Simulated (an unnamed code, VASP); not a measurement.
# One calculation of Si, two programs

```xyz
2
Lattice="0.0000 2.7106 2.7106 2.7106 0.0000 2.7106 2.7106 2.7106 0.0000" Properties=species:S:1:pos:R:3 pbc="T T T"
Si    2.7106    2.7106    2.7106
Si    4.0658    4.0658    4.0658
```

Alike in both runs: functional PBE; dispersion D3(BJ); k mesh 10 × 10 × 10; occupations gaussian, width 0.02 eV; no spin polarisation.

The unnamed code relaxed the structure, and its values are those at the end. VASP's run is a single point on that final structure, the one shown.

|  | VASP | unnamed code |
| --- | --- | --- |
| version | VASP 6.6.1 | unnamed code |
| potentials or method | VASP PAW PBE potentials, release 64 (Si) | scalar-relativistic, plane waves, PAW |
| plane-wave cutoff (eV) | 500 | 420 |
| valence electrons in the cell | 8 | 8 |

|  | VASP | unnamed code | unnamed code less VASP |
| --- | --- | --- | --- |
| gap on the k mesh at the Fermi level (eV) | 0.57 | 0.57 | -0.001 |
| least direct gap on the mesh (eV) | 2.57 | 2.56 | -0.005 |
| pressure (GPa) | -0.1 | 0.0 | +0.06 |

Cost of the runs:

- unnamed code: 4.8 s of wall time on 2 threads of an Intel Xeon at 2.6 GHz (Ice Lake), started by `dft run input.yaml --threads 2 --pin off --max-ram 6144MiB --backend cpu --events-out ev --progress --plain --runs-dir out`.

Each run was timed once on a shared host, so it is rough. The unnamed code's time covers its whole relaxation, of 4 steps. The unnamed code was a development build. These times show the scale of the cost.
